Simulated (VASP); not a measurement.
TiH, 2 atoms in the cell. It takes space group I4mm (No. 107, tetragonal). Conventional cell: a = 2.901 Å, b = 2.901 Å, c = 4.390 Å, α = 90.00°, β = 90.00°, γ = 90.00°. Ti (site symmetry 4mm) has 6 H at 2.05 to 2.28 Å within 2.7 Å. H (site symmetry 4mm) has 6 Ti at 2.05 to 2.28 Å within 2.7 Å.  This cell differs from its parent crystal: atoms displaced along a vibrational mode, the cell strained.

- Program: VASP 6.6.1
- Task: single point
- Functional: LDA
- Potentials or basis: VASP PAW LDA potentials, release 64 (Ti_sv, H)
- Cutoff: 520 eV
- k mesh: 18 × 18 × 18
- Occupations: gaussian, width 0.15 eV
- Spin: no spin polarisation
- Dipole correction: no
- Further INCAR settings: ALGO = Normal; EDIFF = 1e-06; NBANDS = 14

Potentials or basis: VASP PAW LDA potentials, release 64 (Ti_sv, H).

The run is started by

```console
$ cat potpaw_LDA.64/Ti_sv/POTCAR potpaw_LDA.64/H/POTCAR > POTCAR
$ mpirun -np 1 vasp_std > vasp.out
```

Hardware: 1 thread of Intel(R) Xeon(R) 6975P-C (Granite Rapids), with other jobs on the host.

Problem. Estimate the wall time of this run.

Solution. Run time: 39 s on 1 thread of Intel(R) Xeon(R) 6975P-C (Granite Rapids), on a shared host, peak memory 0.23 GiB. Counts: scf iterations 13, k points 480.
